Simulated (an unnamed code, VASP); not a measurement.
**Cl in VASP and in the unnamed code**

```
Cl
1.0
     0.00000    3.23585    3.23585
     3.23585    0.00000    3.23585
     3.23585    3.23585    0.00000
Cl
2
Cartesian
  0.0000 0.0000 0.0000
  1.6179 1.6179 1.6179
```

Alike in both runs: task electric field gradients; functional PBE; k mesh 14 × 14 × 14; occupations fermi-dirac, width 0.08 eV; no spin polarisation.

```csv
,VASP,unnamed code
version,VASP 6.6.1,unnamed code
potentials or method,"VASP PAW PBE potentials, release 64 (Cl)","PAW with the unnamed code's default frozen-core files, scalar-relativistic"
plane-wave cutoff (eV),520,420
valence electrons in the cell,14,14
```

```csv
,VASP,unnamed code,unnamed code less VASP
pressure (GPa),0.0,0.0,+0.06
```

The functional is the same, so the differences come from potentials, cutoffs and numerics.

Time and hardware:

|  | VASP | unnamed code |
| --- | --- | --- |
| wall time | not given | 26 s |
| run on | 1 core | 1 thread |
| processor | Intel Xeon Platinum 8259CL (Skylake/Cascade Lake) | Intel Xeon Platinum 8259CL (Skylake/Cascade Lake) |
| launch command | `mpirun -np 1 vasp_std > vasp.out` | `dft run input.yaml --threads 1 --pin off --max-ram 2048MiB --backend cpu --events-out ev --progress --plain --runs-dir out` |

Each run was timed once on a host shared with other jobs, which can slow it. A time includes anything else that the run computed. The unnamed code was a development build. These times show the scale of the cost.
